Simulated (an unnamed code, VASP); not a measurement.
**One calculation of GaN, two programs**

```
CELL_PARAMETERS angstrom
0.00000 3.95999 2.45405
1.41803 0.00000 2.45405
1.41803 3.95999 0.00000
ATOMIC_POSITIONS crystal
Ga 0.00005 0.00005 0.99995
N 0.66665 0.66665 0.33335
```

Alike in both runs: task single point; functional PBE; k mesh 12 × 12 × 12; occupations gaussian, width 0.02 eV; no spin polarisation.

|  | VASP | unnamed code |
| --- | --- | --- |
| version | VASP 6.6.1 | unnamed code |
| potentials or method | VASP PAW PBE potentials, release 64 (Ga_d, N), cutoff 520 eV | scalar-relativistic, plane waves, PAW |
| valence electrons in the cell | 18 | 18 |

The unnamed code gave:

- gap on the k mesh at the Fermi level (eV): 1.82
- least direct gap on the mesh (eV): 1.82
- pressure (GPa): 80.1
- traceless stress, the component that is largest in VASP (GPa): -79.94
- rms of the force components (eV/Å): 0.025

Q: Estimate VASP's values.

A: gap on the k mesh at the Fermi level (eV): 1.82; least direct gap on the mesh (eV): 1.82; pressure (GPa): 78.5; traceless stress, the component that is largest in VASP (GPa): -78.46; rms of the force components (eV/Å): 0.025.

Atom by atom the forces differ by 0.000 eV/Å (rms over components). Both programs put the cell under a high pressure, so it lies far from rest at this level. The functional is the same, so the differences come from potentials, cutoffs and numerics.

Noted on VASP's run: the cell as given lies far from equilibrium.
